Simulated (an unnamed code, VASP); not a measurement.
One calculation of CsBr, two programs

The input INCAR:

```
ALGO     = Normal         # electronic algorithm
EDIFF    = 1E-6           # SCF threshold, eV
ENCUT    = 500            # plane-wave cutoff, eV
GGA      = PE             # functional
GGA_COMPAT= F            
ISIF     = 2              # what is computed and relaxed
ISMEAR   = 0              # smearing method
LASPH    = T              # aspherical terms in the spheres
LCHARG   = F              # write CHGCAR
LREAL    = F              # projectors in reciprocal space
LWAVE    = F              # write WAVECAR
NBANDS   = 15             # bands
NELM     = 120            # most SCF steps
PREC     = Accurate       # precision mode
SIGMA    = 0.1            # smearing width, eV
```

Contents of KPOINTS:

```
k-points
0
Gamma
  4 4 4
```

POSCAR

```
CsBr
1.0
    0.0000000000      3.6447166405      3.6447166405
    3.6447166405      0.0000000000      3.6447166405
    3.6447166405      3.6447166405      0.0000000000
Cs Br
1 1
Direct
    0.0000000000      0.0000000000      0.0000000000
    0.5000000000      0.5000000000      0.5000000000
```

Input for the unnamed code:

```yaml
crystal:
  lattice:
    - [0.0, 3.6447166405, 3.6447166405]
    - [3.6447166405, 0.0, 3.6447166405]
    - [3.6447166405, 3.6447166405, 0.0]
  atoms:
    - { symbol: Cs, position: [0.0, 0.0, 0.0] }
    - { symbol: Br, position: [0.5, 0.5, 0.5] }
basis:
  ecutwfc: 420
kpoints:
  mp_grid: { grid: [4, 4, 4] }
hamiltonian:
  xc: pbe
scf:
  occupations: { method: gaussian, width: 0.1 }
output:
  forces: true
  stress: true
  eigenvalues: true
```

Alike in both runs: task single point; functional PBE; k mesh 4 × 4 × 4; occupations gaussian, width 0.1 eV; no spin polarisation.

```csv
,VASP,unnamed code
version,VASP 6.6.1,unnamed code
potentials or method,"VASP PAW PBE potentials, release 64 (Cs_sv, Br)","scalar-relativistic, plane waves, PAW"
plane-wave cutoff (eV),500,420
valence electrons in the cell,16,16
```

|  | VASP | unnamed code | unnamed code less VASP |
| --- | --- | --- | --- |
| gap on the k mesh at the Fermi level (eV) | 4.36 | 4.37 | +0.011 |
| least direct gap on the mesh (eV) | 4.36 | 4.37 | +0.011 |
| pressure (GPa) | 0.5 | 0.5 | -0.03 |

Spin-orbit coupling is off throughout.

Run times:

|  | unnamed code | VASP |
| --- | --- | --- |
| wall time | 2.3 s | not given |
| run on | 1 thread | 1 core |
| processor | not recorded | Intel Xeon 8259CL |
| launch command | `dft run input.yaml --threads 1 --pin off --max-ram 1331MiB --backend cpu --events-out ev --progress --plain --runs-dir out` | `mpirun -np 1 vasp_std > vasp.out` |

Each run was timed once on a shared host, so it is rough. A run may also have computed things that aren't shown. The unnamed code was a development build. These times show the scale of the cost.
